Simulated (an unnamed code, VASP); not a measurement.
**Two plane-wave programs on Nb3Sn**

```
Nb Sn
1.0
     5.22350    0.00000    0.00000
     0.00000    5.22350    0.00000
     0.00000    0.00000    5.22350
Nb Sn
6 2
Direct
  0.25000 0.00000 0.50000
  0.50000 0.75000 0.00000
  0.75000 0.00000 0.50000
  0.50000 0.25000 0.00000
  0.00000 0.50000 0.75000
  0.00000 0.50000 0.25000
  0.00000 0.00000 0.00000
  0.50000 0.50000 0.50000
```

Alike in both runs: functional LDA; k mesh 8 × 8 × 8; occupations fermi-dirac, width 0.15 eV; no spin polarisation.

The unnamed code relaxed the structure, and its values are those at the end. VASP's run is a single point on that final structure, the one shown.

```csv
,VASP,unnamed code
version,VASP 6.6.1,unnamed code
potentials or method,"VASP PAW LDA potentials, release 64 (Nb_sv, Sn_d)","scalar-relativistic, plane waves, PAW"
plane-wave cutoff (eV),590,420
valence electrons in the cell,106,106
```

```csv
,VASP,unnamed code,unnamed code less VASP
gap on the k mesh at the Fermi level (eV),none,none,-
pressure (GPa),0.1,0.0,-0.09
```

LDA's correlation is that of Perdew and Zunger in VASP and of Perdew and Wang (1992) in the unnamed code. A gap of «none» marks a metal or a gap that the smearing closes.

Time and hardware:

- unnamed code: 83 s of wall time on 2 threads of an AMD EPYC (Zen 3), started by `dft run input.yaml --threads 2 --pin off --max-ram 5120MiB --backend cpu --events-out ev --progress --plain --runs-dir out`.

Each run was timed once on a shared host, so it is rough. The unnamed code's time covers its whole relaxation, of 4 steps. The unnamed code was a development build.
